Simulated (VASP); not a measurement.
# Te2Pt in VASP: single point with PBE+D3(BJ)

Aim: the single point of Te2Pt with PBE+D3(BJ).

Everything below comes from runs of VASP 6.6.1. Logs are shortened: lines on timing, memory, paths and dates and some standing lists are left out, and cuts for length are marked.

## Step 1: The cell of the first run

The cell holds a slab with vacuum, 3 atoms: a = 3.974 Å, b = 3.974 Å, c = 28.000 Å, α = 90.00°, β = 90.00°, γ = 120.00°.

## Step 2: Single point, PBE+D3(BJ)

Input file INCAR:

```
PREC = Accurate ; ENCUT = 400
EDIFF = 1E-6 ; ISMEAR = 0
SIGMA = 0.04 ; LREAL = F
LASPH = T ; NELM = 120
ALGO = Normal ; ISIF = 2
LWAVE = F ; LCHARG = F
LDIPOL = T ; IDIPOL = 3
DIPOL = 0.5 0.5 0.319 ; GGA = PE
IVDW = 12 ; NBANDS = 18
GGA_COMPAT = F ; NELMDL = -8
```

Input file KPOINTS:

```
Automatic mesh
0
Gamma
  12 12 1
```

Input file POSCAR:

```
Te2Pt
1.0
    3.9737941936      0.0000000000      0.0000000000
   -1.9868970968      3.4414067211      0.0000000000
    0.0000000000      0.0000000000     28.0000000000
Te Pt
2 1
Direct
    0.3333333333      0.6666666667      0.2690438619
    0.6666666667      0.3333333333      0.3694958057
    0.0000000000      0.0000000000      0.3194328538
```

Potentials or basis: VASP PAW PBE potentials, release 64 (Te, Pt).

Started as:

```console
> cat potpaw_PBE.64/Te/POTCAR potpaw_PBE.64/Pt/POTCAR > POTCAR
> mpirun -np 1 vasp_std > vasp.out
```

OUTCAR:

```text
PREC = Accurate
   ENCUT = 400
   EDIFF = 1E-6
   ISMEAR = 0
   LREAL = F
   LASPH = T
   NELM = 120
   ISIF = 2
   GGA = PE
   IVDW = 12
   NELMDL = -8
 IVDW          = 12

 ion  position               nearest neighbor table
   1  0.333  0.667  0.269-   3 2.69   3 2.69   3 2.69   2 3.63   2 3.63   2 3.63
   2  0.667  0.333  0.369-   3 2.69   3 2.69   3 2.69   1 3.63   1 3.63   1 3.63
   3  0.000  0.000  0.319-   2 2.69   2 2.69   2 2.69   1 2.69   1 2.69   1 2.69

  LATTYP: Found a hexagonal cell.
 ALAT       =     3.9737941936
 C/A-ratio  =     7.0461625932

  Lattice vectors:

 A1 = (   3.9737941936,   0.0000000000,   0.0000000000)
 A2 = (  -1.9868970968,   3.4414067211,   0.0000000000)
 A3 = (   0.0000000000,   0.0000000000,  28.0000000000)

Analysis of symmetry for initial positions (statically):
=====================================================================
 Subroutine PRICEL returns:
 Original cell was already a primitive cell.

 Routine SETGRP: Setting up the symmetry group for a
 hexagonal supercell.

 Subroutine GETGRP returns: Found  6 space group operations
 (whereof  6 operations were pure point group operations)
 out of a pool of 24 trial point group operations.

The static configuration has the point symmetry C_3v.

Analysis of symmetry for dynamics (positions and initial velocities):
=====================================================================
 Subroutine PRICEL returns:
 Original cell was already a primitive cell.

 Routine SETGRP: Setting up the symmetry group for a
 hexagonal supercell.

 Subroutine GETGRP returns: Found  6 space group operations
 (whereof  6 operations were pure point group operations)
 out of a pool of 24 trial point group operations.

The dynamic configuration has the point symmetry C_3v.

 Subroutine INISYM returns: Found  6 space group operations
 (whereof  6 operations are pure point group operations),
 and found     1 'primitive' translations

----------------------------------------------------------------------------------------

                                     Primitive cell

  volume of cell :     382.9124

  direct lattice vectors                    reciprocal lattice vectors
     3.973794194  0.000000000  0.000000000     0.251648664  0.145289424  0.000000000
    -1.986897097  3.441406721  0.000000000     0.000000000  0.290578848  0.000000000
     0.000000000  0.000000000 28.000000000     0.000000000  0.000000000  0.035714286

  length of vectors
     3.973794194  3.973794194 28.000000000     0.290578848  0.290578848  0.035714286

  position of ions in fractional coordinates (direct lattice)
     0.333333333  0.666666667  0.269043862
     0.666666667  0.333333333  0.369495806
     0.000000000  0.000000000  0.319432854

  ion indices of the primitive-cell ions
   primitive index   ion index
                 1           1
                 2           2
                 3           3

----------------------------------------------------------------------------------------

 KPOINTS: Automatic mesh

Automatic generation of k-mesh.
 Grid dimensions read from file:
 generate k-points for:   12   12    1

 Generating k-lattice:

  Cartesian coordinates                     Fractional coordinates (reciprocal lattice)
     0.020970722  0.012107452  0.000000000     0.083333333  0.000000000  0.000000000
     0.000000000  0.024214904  0.000000000     0.000000000  0.083333333  0.000000000
     0.000000000  0.000000000  0.035714286     0.000000000  0.000000000  1.000000000

  Length of vectors
     0.024214904  0.024214904  0.035714286

  Shift w.r.t. Gamma in fractional coordinates (k-lattice)
     0.000000000  0.000000000  0.000000000

 Subroutine IBZKPT returns following result:
 ===========================================

 Found     19 irreducible k-points:

 Following reciprocal coordinates:
            Coordinates               Weight
  0.000000  0.000000  0.000000      1.000000
  0.083333  0.000000  0.000000      6.000000
  0.166667 -0.000000  0.000000      6.000000
  0.250000  0.000000  0.000000      6.000000
  0.333333  0.000000  0.000000      6.000000
  0.416667  0.000000  0.000000      6.000000
[... 11 lines left out ...]
  0.333333  0.250000  0.000000     12.000000
  0.333333  0.333333  0.000000      2.000000
   k-points           NKPTS =     19   k-points in BZ     NKDIM =     19   number of bands    NBANDS=     18
   number of dos      NEDOS =    301   number of ions     NIONS =      3
   total plane-waves  NPLWV = 150528
   dimension x,y,z NGX =    28 NGY =   28 NGZ =  192
   dimension x,y,z NGXF=    56 NGYF=   56 NGZF=  384
   ions per type =               2   1
   NGX,Y,Z   is equivalent  to a cutoff of  11.71, 11.71, 11.40 a.u.
   NGXF,Y,Z  is equivalent  to a cutoff of  23.43, 23.43, 22.80 a.u.
 SYSTEM =  unknown system
   PREC   = accura    normal or accurate (medium, high low for compatibility)
   ISTART =      0    job   : 0-new  1-cont  2-samecut
   ICHARG =      2    charge: 1-file 2-atom 10-const
   ISPIN  =      1    spin polarized calculation?
   LNONCOLLINEAR =      F non collinear calculations
   LSORBIT =      F    spin-orbit coupling
   LASPH  =      T    aspherical Exc in radial PAW
   ENCUT  =  400.0 eV  29.40 Ry    5.42 a.u.   6.48  6.48 45.66*2*pi/ulx,y,z
   NELM   =    120;   NELMIN=  2; NELMDL= -8     # of ELM steps
   EDIFF  = 0.1E-05   stopping-criterion for ELM
   LREAL  =      F    real-space projection
[... 7 lines left out ...]
   TEBEG  =    0.0;   TEEND  =   0.0 temperature during run
   PSTRESS=    0.0 pullay stress
   NELECT =      22.0000    total number of electrons
   NUPDOWN=      -1.0000    fix difference up-down
   EMIN   =  10.00;   EMAX   =-10.00  energy-range for DOS
   EFERMI =   0.00;   METHOD = LEGACY
   ISMEAR =     0;   SIGMA  =   0.04  broadening in eV -4-tet -1-fermi 0-gaus
   EFERMI_NEDOS =   21; number of points for ismear=-14 and -15
   IALGO  =     38    algorithm
   IMIX   =      4    mixing-type and parameters
     AMIX     =   0.40;   BMIX     =  1.00
     AMIX_MAG =   1.60;   BMIX_MAG =  1.00
  volume/ion in A,a.u.               =     127.64       861.34
  Fermi-wavevector in a.u.,A,eV,Ry     =   0.631707  1.193754  5.429462  0.399054
  Thomas-Fermi vector in A             =   1.694774
   LORBIT       =      0    0 simple, 1 ext, 2 COOP (PROOUT), +10 PAW based schemes
   GGA     = PE    functional components
   LHFCALC =     F    Hartree Fock is set to
   AEXX    =    0.0000 exact exchange contribution
   IVDW    =    12    specifies the selected vdW correction
   LEPSILON=     F    determine dielectric tensor
   LRPA    =     F    only Hartree local field effects (RPA)
 non-spin polarized calculation
 Gauss-broadening in eV      SIGMA  =   0.04
  energy-cutoff  :      400.00
  volume of cell :      382.91
 maximum number of plane-waves:      7015
 NGX is ok and might be reduce to    28
   NGX = 13   NGY = 13   NGZ = 91

 dipolmoment           0.000000      0.000000     -0.000130 electrons x Angstroem

 number of electron      21.9999999 magnetization

 dipolmoment           0.000000      0.000000      0.000246 electrons x Angstroem

 Free energy of the ion-electron system (eV)
  ---------------------------------------------------
  ext. energy  EPLUGINS =         0.00000000
  ---------------------------------------------------
  free energy    TOTEN  =       -13.47713398 eV

  energy without entropy =      -13.47713398  energy(sigma->0) =      -13.47713398

 E-fermi :  -2.0001     XC(G=0):  -2.5575

 val. band max:       -2.1927669183   @ k =   0.0000   0.0000   0.0000
 cond. band min:      -1.5278196212   @ k =   0.2500   0.2500   0.0000
 fundamental gap:      0.6649472971
 Fermi energy:        -2.0001432498

 k-point     1 :       0.0000    0.0000    0.0000
  band No.  band energies     occupation
      1     -15.1584      2.00000
      2     -13.1948      2.00000
      3      -7.4282      2.00000
      4      -7.3444      2.00000
      5      -7.3444      2.00000
      6      -5.6241      2.00000
[... 10 lines left out ...]
     17       2.5026      0.00000
     18       3.0132      0.00000

 k-point     2 :       0.0833    0.0000    0.0000
  band No.  band energies     occupation
      1     -15.0817      2.00000
      2     -13.1896      2.00000
      3      -7.3747      2.00000
      4      -7.3554      2.00000
      5      -7.3077      2.00000
      6      -5.6889      2.00000
[... 10 lines left out ...]
     17       2.6297      0.00000
     18       3.0996      0.00000

 k-point     3 :       0.1667   -0.0000    0.0000
  band No.  band energies     occupation
      1     -14.8586      2.00000
      2     -13.1777      2.00000
      3      -7.4162      2.00000
      4      -7.2100      2.00000
      5      -7.1682      2.00000
      6      -5.9348      2.00000
[... 10 lines left out ...]
     17       2.8986      0.00000
     18       3.2251      0.00000

 k-point     4 :       0.2500    0.0000    0.0000
  band No.  band energies     occupation
      1     -14.5129      2.00000
      2     -13.1693      2.00000
      3      -7.4499      2.00000
      4      -7.0920      2.00000
      5      -6.9379      2.00000
      6      -6.3930      2.00000
[... 270 lines left out ...]
      4      -7.2446      2.00000
      5      -6.8616      2.00000
      6      -6.1580      2.00000
[... 10 lines left out ...]
     17       4.8765      0.00000
     18       4.8991      0.00000

 k-point    18 :       0.3333    0.2500    0.0000
  band No.  band energies     occupation
      1     -13.3430      2.00000
      2     -13.2251      2.00000
      3      -8.0068      2.00000
      4      -7.2505      2.00000
      5      -6.9852      2.00000
      6      -6.0230      2.00000
[... 10 lines left out ...]
     17       4.9152      0.00000
     18       5.2455      0.00000

 k-point    19 :       0.3333    0.3333    0.0000
  band No.  band energies     occupation
      1     -13.2498      2.00000
      2     -13.2357      2.00000
      3      -7.8902      2.00000
      4      -7.2808      2.00000
      5      -7.2736      2.00000
      6      -5.9649      2.00000
[... 10 lines left out ...]
     17       4.9293      0.00000
     18       5.2982      0.00000

------------------------ aborting loop because EDIFF is reached ----------------------------------------

 vacuum level on the upper side and lower side of the slab       (xc-potential included)        -0.004        -0.008

 Edisp (eV)   -1.03702

 E8    (eV) :    -0.5064

  FORCE on cell =-STRESS in cart. coord.  units (eV):
  Direction    XX          YY          ZZ          XY          YZ          ZX
  --------------------------------------------------------------------------------------
  -------------------------------------------------------------------------------------
  Total      -0.07058    -0.07058    -0.02432     0.00000    -0.00000     0.00000
  in kB      -0.29530    -0.29530    -0.10178     0.00000    -0.00000     0.00000
  external pressure =       -0.23 kB  Pullay stress =        0.00 kB

 VOLUME and BASIS-vectors are now :
 -----------------------------------------------------------------------------
  energy-cutoff  :      400.00
  volume of cell :      382.91
      direct lattice vectors                 reciprocal lattice vectors
     3.973794194  0.000000000  0.000000000     0.251648664  0.145289424  0.000000000
    -1.986897097  3.441406721  0.000000000     0.000000000  0.290578848  0.000000000
     0.000000000  0.000000000 28.000000000     0.000000000  0.000000000  0.035714286

 POSITION                                       TOTAL-FORCE (eV/Angst)
 -----------------------------------------------------------------------------------
     -0.00000      2.29427      7.53323         0.000000     -0.000000      0.030395
      1.98690      1.14714     10.34588        -0.000000      0.000000      0.029057
      0.00000      0.00000      8.94412         0.000000      0.000000     -0.059452
 -----------------------------------------------------------------------------------
    total drift:                               -0.000000      0.000000     -0.000116

  FREE ENERGIE OF THE ION-ELECTRON SYSTEM (eV)
  ---------------------------------------------------
  free  energy   TOTEN  =       -14.5141509899 eV

  energy  without entropy=      -14.5141509899  energy(sigma->0) =      -14.51415099

 vacuum level on the upper side and lower side of the slab         2.480         2.477
```

It took 5.3 min on 1 thread of Intel Xeon 8481C, shared host; peak memory 0.43 GiB.

What came out:

| Quantity | Value |
| --- | --- |
| Free energy | -14.5142 eV |
| Largest force | 0.059 eV/Å |
| Band gap on the k mesh | 0.67 eV (least direct gap 1.24 eV) |
| Dispersion energy per atom | -0.346 eV |

Forces on the atoms (eV/Å):
```
Te   0.000  0.000  0.030
Te   0.000  0.000  0.029
Pt   0.000  0.000 -0.059
```

Caveat: spin-orbit coupling is left out, which moves the levels of the heavy elements.
